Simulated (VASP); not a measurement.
The system is CoO.

```
CELL_PARAMETERS angstrom
1.50547 0.86918 2.43993
-1.50547 0.86918 2.43993
0.00000 -1.73837 2.43993
ATOMIC_POSITIONS crystal
Co 0.00000 0.00000 0.00000
O 0.50000 0.50000 0.50000
```

Base run:

```yaml
Program: VASP 6.6.1
Functional: PBEsol
Potentials_or_basis: VASP PAW PBE potentials, release 64 (Co, O)
Cutoff: 520 eV
k_mesh: 11 × 11 × 11
Occupations: fermi-dirac, width 0.05 eV
Spin: no spin polarisation
```

Its results: band gap on the k mesh zero (an odd number of electrons rules out a gap without spin polarisation); pressure -27.1 GPa.

Problem. The run is repeated on the same cell with these changes: functional from PBEsol to PBE. What comes out?

Solution. Band gap on the k mesh zero (an odd number of electrons rules out a gap without spin polarisation); pressure -18.2 GPa.

PBE binds less tightly than PBEsol, so the same cell stands under more pressure.

Caveats: the cell stands under tension; an odd number of electrons without spin polarisation forces a metal; a magnetic or distorted state may lie lower; the run has no spin polarisation; semilocal functionals often make such compounds metallic where correlation or magnetic order opens a gap, which also shifts bond lengths; the PAW data sets were made with another functional, which shifts forces and pressure a little (at least some runs).

Wall-clock times with 2 atoms in the input: PBEsol single point, 29 s on one MPI rank of AMD EPYC 9R45 (Zen 5); PBE single point, 41 s on one MPI rank of AMD EPYC 7R13 (Zen 3). Launch command: `mpirun -np 1 vasp_std > vasp.out`. The times give a sense of scale, and aren't a controlled comparison. The hosts were shared, so the times are rough.
